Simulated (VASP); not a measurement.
# MnO2 (R-3m) in VASP: notebook, part 2 of 2

VASP 6.6.1.

### 3 Single point, PBEsol+U, collinear spin, ferromagnetic start

This run uses another cell than the first one, of 11.54 Å³/atom.

INCAR reads:

```
PREC = Accurate
ENCUT = 700
EDIFF = 1E-6
ISMEAR = -1
SIGMA = 0.05
LREAL = False
LASPH = True
NELM = 200
ALGO = Normal
ISIF = 2
LWAVE = False
LCHARG = True
ISPIN = 2
MAGMOM = 4 0 0
LORBIT = 11
LMAXMIX = 4
LDAU = True
LDAUTYPE = 2
LDAUL = 2 -1
LDAUU = 1 0
LDAUJ = 0 0
LDAUPRINT = 1
GGA = PS
LELF = True
LVHAR = True
NBANDS = 24
GGA_COMPAT = False
```

KPOINTS reads:

```
Automatic mesh
0
Gamma
  11 11 11
```

POSCAR reads:

```
MnO2
1.0
    1.4246452622      0.8225193256      4.9249443848
   -1.4246452622      0.8225193256      4.9249443848
    0.0000000000     -1.6450386513      4.9249443848
Mn O
1 2
Direct
    0.0000000000      0.0000000000      0.0000000000
    0.7308217009      0.7308217009      0.7308217009
    0.2691782991      0.2691782991      0.2691782991
```

Potentials or basis: VASP PAW PBE potentials, release 64 (Mn_sv, O).

Command:

```
cat potpaw_PBE.64/Mn_sv/POTCAR potpaw_PBE.64/O/POTCAR > POTCAR
mpirun -np 1 vasp_std > vasp.out
```

OUTCAR:

```text
PREC = Accurate
   ENCUT = 700
   EDIFF = 1E-6
   ISMEAR = -1
   LREAL = False
   LASPH = True
   NELM = 200
   ISIF = 2
   ISPIN = 2
   LORBIT = 11
   GGA = PS

 ion  position               nearest neighbor table
   1  0.000  0.000  0.000-   2 1.90   2 1.90   3 1.90   3 1.90   2 1.90   3 1.90
   2  0.731  0.731  0.731-   1 1.90   1 1.90   1 1.90
   3  0.269  0.269  0.269-   1 1.90   1 1.90   1 1.90

  LATTYP: Found a trigonal (rhomboedric) cell.
 ALAT       =     5.1924203757
 COS(alpha) =     0.8494420194

  Lattice vectors:

 A1 = (   1.4246452622,   0.8225193256,   4.9249443848)
 A2 = (  -1.4246452622,   0.8225193256,   4.9249443848)
 A3 = (   0.0000000000,  -1.6450386513,   4.9249443848)

Analysis of symmetry for initial positions (statically):
=====================================================================
 Subroutine PRICEL returns:
 Original cell was already a primitive cell.

 Routine SETGRP: Setting up the symmetry group for a
 trigonal (rhombohedral) supercell.

 Subroutine GETGRP returns: Found 12 space group operations
 (whereof 12 operations were pure point group operations)
 out of a pool of 12 trial point group operations.

The static configuration has the point symmetry D_3d.

Analysis of symmetry for dynamics (positions and initial velocities):
=====================================================================
 Subroutine PRICEL returns:
 Original cell was already a primitive cell.

 Routine SETGRP: Setting up the symmetry group for a
 trigonal (rhombohedral) supercell.

 Subroutine GETGRP returns: Found 12 space group operations
 (whereof 12 operations were pure point group operations)
 out of a pool of 12 trial point group operations.

The dynamic configuration has the point symmetry D_3d.

Analysis of structural, dynamic, and magnetic symmetry:
=====================================================================
 Subroutine PRICEL returns:
 Original cell was already a primitive cell.

 Routine SETGRP: Setting up the symmetry group for a
 trigonal (rhombohedral) supercell.

 Subroutine GETGRP returns: Found 12 space group operations
 (whereof 12 operations were pure point group operations)
 out of a pool of 12 trial point group operations.

The overall configuration has the point symmetry D_3d.

 Subroutine INISYM returns: Found 12 space group operations
 (whereof 12 operations are pure point group operations),
 and found     1 'primitive' translations

----------------------------------------------------------------------------------------

                                     Primitive cell

  volume of cell :      34.6262

  direct lattice vectors                    reciprocal lattice vectors
     1.424645262  0.822519326  4.924944385     0.350964562  0.202629484  0.067682659
    -1.424645262  0.822519326  4.924944385    -0.350964562  0.202629484  0.067682659
[... 121 lines left out ...]
   LRPA    =     F    only Hartree local field effects (RPA)
 spin polarized calculation
  energy-cutoff  :      700.00
  volume of cell :       34.63
 maximum number of plane-waves:      1472
 NGX is ok and might be reduce to    48

atom =   1  type =  1  l = 2

 onsite density matrix

spin component  1

  0.7179 -0.0000  0.0000 -0.2269 -0.0000
 -0.0000  0.6368 -0.0000 -0.0000 -0.2269
  0.0000 -0.0000  0.9088  0.0000  0.0000
 -0.2269 -0.0000  0.0000  0.6368  0.0000
 -0.0000 -0.2269  0.0000  0.0000  0.7179

spin component  2

  0.1827 -0.0000 -0.0000  0.0956 -0.0000
 -0.0000  0.2019  0.0000  0.0000  0.0956
 -0.0000  0.0000  0.0929 -0.0000  0.0000
  0.0956  0.0000 -0.0000  0.2019  0.0000
 -0.0000  0.0956  0.0000  0.0000  0.1827

 occupancies and eigenvectors

  o =  0.0929  v =  0.0000  0.0000  0.0000  0.0000  0.0000  0.0000  0.0000  1.0000 -0.0000 -0.0000      0.0000  0.0000  0.0000  0.0000  0.0000  0.0000  0.0000  0.0000  0.0000  0.0000
  o =  0.0963  v =  0.0000  0.0000  0.0000  0.0000  0.0000 -0.0000 -0.6708  0.0000  0.0000  0.7417      0.0000  0.0000  0.0000  0.0000  0.0000  0.0000  0.0000  0.0000  0.0000  0.0000
  o =  0.0963  v =  0.0000  0.0000  0.0000  0.0000  0.0000 -0.7417  0.0000  0.0000  0.6708 -0.0000      0.0000  0.0000  0.0000  0.0000  0.0000  0.0000  0.0000  0.0000  0.0000  0.0000
  o =  0.2884  v =  0.0000  0.0000  0.0000  0.0000  0.0000  0.6708  0.0000 -0.0000  0.7417 -0.0000      0.0000  0.0000  0.0000  0.0000  0.0000  0.0000  0.0000  0.0000  0.0000  0.0000
  o =  0.2884  v =  0.0000  0.0000  0.0000  0.0000  0.0000  0.0000 -0.7417 -0.0000 -0.0000 -0.6708      0.0000  0.0000  0.0000  0.0000  0.0000  0.0000  0.0000  0.0000  0.0000  0.0000
  o =  0.4469  v =  0.6419  0.0000 -0.0000  0.7668  0.0000  0.0000  0.0000  0.0000  0.0000  0.0000      0.0000  0.0000  0.0000  0.0000  0.0000  0.0000  0.0000  0.0000  0.0000  0.0000
  o =  0.4469  v =  0.0000 -0.7668 -0.0000 -0.0000 -0.6419  0.0000  0.0000  0.0000  0.0000  0.0000      0.0000  0.0000  0.0000  0.0000  0.0000  0.0000  0.0000  0.0000  0.0000  0.0000
  o =  0.9079  v =  0.0000 -0.6419 -0.0000 -0.0000  0.7668  0.0000  0.0000  0.0000  0.0000  0.0000      0.0000  0.0000  0.0000  0.0000  0.0000  0.0000  0.0000  0.0000  0.0000  0.0000
  o =  0.9079  v = -0.7668  0.0000 -0.0000  0.6419  0.0000  0.0000  0.0000  0.0000  0.0000  0.0000      0.0000  0.0000  0.0000  0.0000  0.0000  0.0000  0.0000  0.0000  0.0000  0.0000
  o =  0.9088  v =  0.0000  0.0000 -1.0000 -0.0000 -0.0000  0.0000  0.0000  0.0000  0.0000  0.0000      0.0000  0.0000  0.0000  0.0000  0.0000  0.0000  0.0000  0.0000  0.0000  0.0000

 number of electron      27.0000002 magnetization       2.9999557

 Free energy of the ion-electron system (eV)
  ---------------------------------------------------
  ext. energy  EPLUGINS =         0.00000000
  ---------------------------------------------------
  free energy    TOTEN  =       -24.55370150 eV

  energy without entropy =      -24.55370143  energy(sigma->0) =      -24.55370147

 E-fermi :   4.0253     XC(G=0): -10.5669

 val. band max:        3.3490625632   @ k =  -0.4545   0.4545   0.4545
 cond. band min:       4.6709857385   @ k =   0.0000   0.0000   0.0000
 fundamental gap:      1.3219231753
 Fermi energy:         4.0252903639

 spin component 1

 k-point     1 :       0.0000    0.0000    0.0000
  band No.  band energies     occupation
      1     -77.8568      1.00000
      2     -46.6208      1.00000
      3     -46.6208      1.00000
      4     -46.6197      1.00000
      5     -16.0103      1.00000
      6     -13.6817      1.00000
[... 1289 lines left out ...]
     23      23.3702      0.00000
     24      24.4709      0.00000

 [... further k-points ...]

------------------------ aborting loop because EDIFF is reached ----------------------------------------

  FORCE on cell =-STRESS in cart. coord.  units (eV):
  Direction    XX          YY          ZZ          XY          YZ          ZX
  --------------------------------------------------------------------------------------
  -------------------------------------------------------------------------------------
  Total       -0.0926001     -0.0926001     -0.0904884      0.0000000      0.0000000      0.0000000
  in kB       -4.2846622     -4.2846622     -4.1869548      0.0000000      0.0000000      0.0000000
  external PRESSURE =      -4.2520931 kB  Pullay stress =       0.0000000 kB

 VOLUME and BASIS-vectors are now :
 -----------------------------------------------------------------------------
  energy-cutoff  :      700.00
  volume of cell :       34.63
      direct lattice vectors                 reciprocal lattice vectors
     1.424645262  0.822519326  4.924944385     0.350964562  0.202629484  0.067682659
    -1.424645262  0.822519326  4.924944385    -0.350964562  0.202629484  0.067682659
     0.000000000 -1.645038651  4.924944385     0.000000000 -0.405258968  0.067682659

 POSITION                                       TOTAL-FORCE (eV/Angst)
 -----------------------------------------------------------------------------------
      0.00000      0.00000      0.00000         0.000000      0.000000      0.000000
      0.00000     -0.00000     10.79777         0.000000      0.000000     -0.010628
      0.00000     -0.00000      3.97706         0.000000     -0.000000      0.010628
 -----------------------------------------------------------------------------------
    total drift:                                0.000000      0.000000      0.000000

  FREE ENERGIE OF THE ION-ELECTRON SYSTEM (eV)
  ---------------------------------------------------
  free  energy   TOTEN  =       -24.5537015037 eV

  energy  without entropy=      -24.5537014280  energy(sigma->0) =      -24.55370147

 total charge

# of ion       s       p       d       tot
------------------------------------------
    1        2.211   6.117   4.454  12.782
    2        1.572   3.414   0.000   4.986
    3        1.572   3.414   0.000   4.986
--------------------------------------------------
tot          5.356  12.944   4.454  22.754

 magnetization (x)

# of ion       s       p       d       tot
------------------------------------------
    1        0.024   0.018   2.751   2.793
    2        0.003   0.014   0.000   0.018
    3        0.003   0.014   0.000   0.018
--------------------------------------------------
tot          0.030   0.047   2.751   2.828
```

OSZICAR:

```text
N       E                     dE             d eps       ncg     rms          rms(c)
DAV:   1     0.387876545392E+03    0.38788E+03   -0.16899E+04 15000   0.162E+03
DAV:   2    -0.284168439532E+01   -0.39072E+03   -0.36623E+03 14248   0.497E+02
DAV:   3    -0.292212545807E+02   -0.26380E+02   -0.25860E+02 18432   0.148E+02
DAV:   4    -0.312670826297E+02   -0.20458E+01   -0.20267E+01 23312   0.357E+01
DAV:   5    -0.312799183699E+02   -0.12836E-01   -0.12832E-01 17568   0.283E+00    0.295E+01
DAV:   6    -0.295065430667E+02    0.17734E+01   -0.66381E+01 19464   0.114E+02    0.524E+01
DAV:   7    -0.247633892999E+02    0.47432E+01   -0.67916E+01 19288   0.977E+01    0.107E+01
DAV:   8    -0.245161696419E+02    0.24722E+00   -0.23643E+00 19744   0.219E+01    0.677E+00
DAV:   9    -0.245958666508E+02   -0.79697E-01   -0.39917E-01 22824   0.818E+00    0.464E+00
DAV:  10    -0.245692150570E+02    0.26652E-01   -0.65520E-02 21352   0.387E+00    0.248E+00
DAV:  11    -0.245552333993E+02    0.13982E-01   -0.34908E-02 20496   0.323E+00    0.113E+00
DAV:  12    -0.245542594895E+02    0.97391E-03   -0.56133E-03 22624   0.106E+00    0.436E-01
DAV:  13    -0.245537728874E+02    0.48660E-03   -0.16848E-03 21784   0.619E-01    0.171E-01
DAV:  14    -0.245537131194E+02    0.59768E-04   -0.29150E-04 22760   0.186E-01    0.789E-02
DAV:  15    -0.245536987733E+02    0.14346E-04   -0.96163E-05 22184   0.121E-01    0.162E-02
DAV:  16    -0.245537010188E+02   -0.22455E-05   -0.71115E-06 17000   0.218E-02    0.823E-03
DAV:  17    -0.245537015037E+02   -0.48490E-06   -0.76800E-07 10920   0.117E-02
   1 F= -.24553702E+02 E0= -.24553701E+02  d E =-.757424E-07  mag=     2.9999
```

Wall time 8.8 min (1 thread of Intel Xeon 6975P-C (Granite Rapids), shared host); peak memory 0.59 GiB.

What came out:

* Free energy: -24.5537 eV
* Pressure: -0.4 GPa
* Largest force: 0.011 eV/Å
* Band gap on the k mesh: 1.32 eV (least direct gap 1.39 eV)
* Net moment: 3.00 μB per cell
* Site moments: Mn +2.79; O +0.02 μB
* Valence electrons inside the program's atomic spheres: Mn 12.78; O 4.99

Forces on the atoms (eV/Å):
```
Mn   0.000  0.000  0.000
O    0.000  0.000 -0.011
O    0.000  0.000  0.011
```

Eigenvalues of the final occupation matrices:
```tsv
site	spin	trace	eigenvalues
site 1 d	1	3.62	0.45 0.45 0.91 0.91 0.91
site 1 d	2	0.86	0.09 0.10 0.10 0.29 0.29
```

Caveat: the PAW data sets were made with another functional, which shifts forces and pressure a little; a cell with one magnetic atom can't hold antiferromagnetic order, which such compounds often take.

### 4 Single point, PBEsol+U, collinear spin, ferromagnetic start

This run uses another cell than the first one, of 11.58 Å³/atom.

INCAR reads:

```
PREC     = Accurate       # precision mode
ENCUT    = 700            # plane-wave cutoff, eV
EDIFF    = 1E-6           # SCF threshold, eV
ISMEAR   = -1             # smearing method
SIGMA    = 0.05           # smearing width, eV
LREAL    = False          # projectors in reciprocal space
LASPH    = True           # aspherical terms in the spheres
NELM     = 200            # most SCF steps
ALGO     = Normal         # electronic algorithm
ISIF     = 2              # what is computed and relaxed
LWAVE    = False          # write WAVECAR
LCHARG   = False          # write CHGCAR
ISPIN    = 2              # spin polarisation
MAGMOM   = 4 0 0          # initial moments
LORBIT   = 11             # projections on sites
LMAXMIX  = 4              # l up to which the mixer works
LDAU     = True           # DFT+U
LDAUTYPE = 2            
LDAUL    = 2 -1           # shell
LDAUU    = 4 0            # U, eV
LDAUJ    = 0 0          
LDAUPRINT= 1            
GGA      = PS             # functional
NBANDS   = 24             # bands
GGA_COMPAT= False
```

KPOINTS reads:

```
regular mesh
0
Gamma
  11 11 11
```

POSCAR reads:

```
MnO2
1.0
    1.4417411165      0.8323896217      4.8241090103
   -1.4417411165      0.8323896217      4.8241090103
    0.0000000000     -1.6647792434      4.8241090103
Mn O
1 2
Direct
    0.0000000000      0.0000000000      0.0000000000
    0.7319264820      0.7319264820      0.7319264820
    0.2680735180      0.2680735180      0.2680735180
```

Command:

```
cat potpaw_PBE.64/Mn_sv/POTCAR potpaw_PBE.64/O/POTCAR > POTCAR
mpirun -np 1 vasp_std > vasp.out
```

Wall time 12 min (1 thread of AMD EPYC 9R45 (Zen 5), shared host); peak memory 0.56 GiB.

The run converged. Its results:

* Free energy: -22.5420 eV
* Pressure: -1.6 GPa
* Largest force: 0.056 eV/Å
* Band gap on the k mesh: 1.98 eV (least direct gap 2.13 eV)
* Net moment: 3.00 μB per cell
* Site moments: Mn +3.07; O -0.09 μB
* Valence electrons inside the program's atomic spheres: Mn 12.74; O 4.99

Forces on the atoms (eV/Å):
```
Mn   0.000  0.000  0.000
O    0.000  0.000 -0.056
O    0.000  0.000  0.056
```

Stress tensor (GPa, compression positive):
```
-1.99  0.00  0.00
 0.00 -1.99  0.00
 0.00  0.00 -0.76
```

Levels at points of the mesh, in eV from the valence-band top:
Spin up:
| k point | band 13 | band 14 | band 15 | band 16 | band 17 | band 18 |
| --- | --- | --- | --- | --- | --- | --- |
| (0.00, 0.00, 0.00) | -0.55 | -0.55 | -0.38 | 3.38 | 3.38 | 7.47 |
Spin down:
| k point | band 8 | band 9 | band 10 | band 11 | band 12 | band 13 | band 14 | band 15 | band 16 | band 17 |
| --- | --- | --- | --- | --- | --- | --- | --- | --- | --- | --- |
| (0.00, 0.00, 0.00) | -4.04 | -4.04 | -0.69 | -0.69 | -0.47 | 2.83 | 2.83 | 4.32 | 5.44 | 5.44 |

Eigenvalues of the final occupation matrices:
| site | spin | trace | eigenvalues |
| --- | --- | --- | --- |
| site 1 d | 1 | 3.74 | 0.48 0.48 0.93 0.93 0.93 |
| site 1 d | 2 | 0.70 | 0.07 0.07 0.07 0.25 0.25 |

Caveat: the PAW data sets were made with another functional, which shifts forces and pressure a little; a cell with one magnetic atom can't hold antiferromagnetic order, which such compounds often take.

### 5 The runs side by side

```csv
task,potentials or basis,U,cell,cutoff (eV),gap on the mesh (eV),pressure (GPa),moment (μB),largest force (eV/Å)
relaxation of cell and atoms,"VASP PAW PBE potentials, release 64 (Mn_pv, O)",Mn d U = 1.0 eV,"relaxed from a = 4.872 Å, angles 34.1°, 3 atoms, atomic positions A",600,1.33,-0.1,3.00,0.01
single point,"VASP PAW PBE potentials, release 64 (Mn_sv, O)",Mn d U = 1.0 eV,"a = 5.192 Å, angles 31.8°, 3 atoms, atomic positions B",700,1.32,-0.4,3.00,0.01
single point,"VASP PAW PBE potentials, release 64 (Mn_sv, O)",Mn d U = 4.0 eV,"a = 5.103 Å, angles 32.8°, 3 atoms, atomic positions C",700,1.98,-1.6,3.00,0.06
```

Alike in all rows: level PBEsol+U; spin collinear, ferromagnetic start; k mesh 11 × 11 × 11; smearing fermi-dirac 0.05 eV.

Caveats: the PAW data sets were made with another functional, which shifts forces and pressure a little; a cell with one magnetic atom can't hold antiferromagnetic order, which such compounds often take.

Absolute energies hang on the potentials; compare differences alone.
